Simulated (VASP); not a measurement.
Write the native input for VASP 6.6.1 that does the following.

```yaml
Task: single point
Functional: PBE
Potentials_or_basis: VASP PAW PBE potentials, release 64 (V_sv, O)
Cutoff: 520 eV
k_mesh: 6 × 6 × 6
Occupations: gaussian, width 0.02 eV
Spin: no spin polarisation
Dipole_correction: no
Further_INCAR_settings: ALGO = Normal; EDIFF = 1e-06; NBANDS = 37
```

The structure of V2O5 lies in POSCAR:

```
V2O5
1.0
    5.8999970351      0.0000000000      0.0000000000
   -2.9499985175      5.1095473146      0.0000000000
    0.0000000000      0.0000000000      4.8557798133
V O
2 5
Direct
    0.3333333333      0.6666666667      0.5738894421
    0.6666666667      0.3333333333      0.5738894421
    0.3333333333      0.6666666667      0.9007503448
    0.0000000000      0.5000000000      0.4647476879
    0.5000000000      0.5000000000      0.4647476879
    0.5000000000      0.0000000000      0.4647476879
    0.6666666667      0.3333333333      0.9007503448
```

The cell was built from a structure type or drawn by symmetry, and may not be a known phase.

The input as run:

INCAR

```
PREC = Accurate
ENCUT = 520
EDIFF = 1E-6
ISMEAR = 0
SIGMA = 0.02
LREAL = False
LASPH = True
NELM = 80
ALGO = Normal
ISIF = 2
LWAVE = False
LCHARG = False
GGA = PE
NBANDS = 37
```

KPOINTS

```
Automatic mesh
0
Gamma
  6 6 6
```

Potentials or basis: VASP PAW PBE potentials, release 64 (V_sv, O).

Command:

```console
$ cat potpaw_PBE.64/V_sv/POTCAR potpaw_PBE.64/O/POTCAR > POTCAR
$ mpirun -np 1 vasp_std > vasp.out
```

Results of the run:

The pressure is 0.8 GPa, the largest force is 0.464 eV/Å and the band gap on the k mesh is 2.77 eV (least direct gap 2.88 eV).

It took 2.9 min on 1 thread of Intel(R) Xeon(R) Platinum 8259CL CPU @ 2.50GHz (Skylake/Cascade Lake) (shared host), peak memory 0.33 GiB.
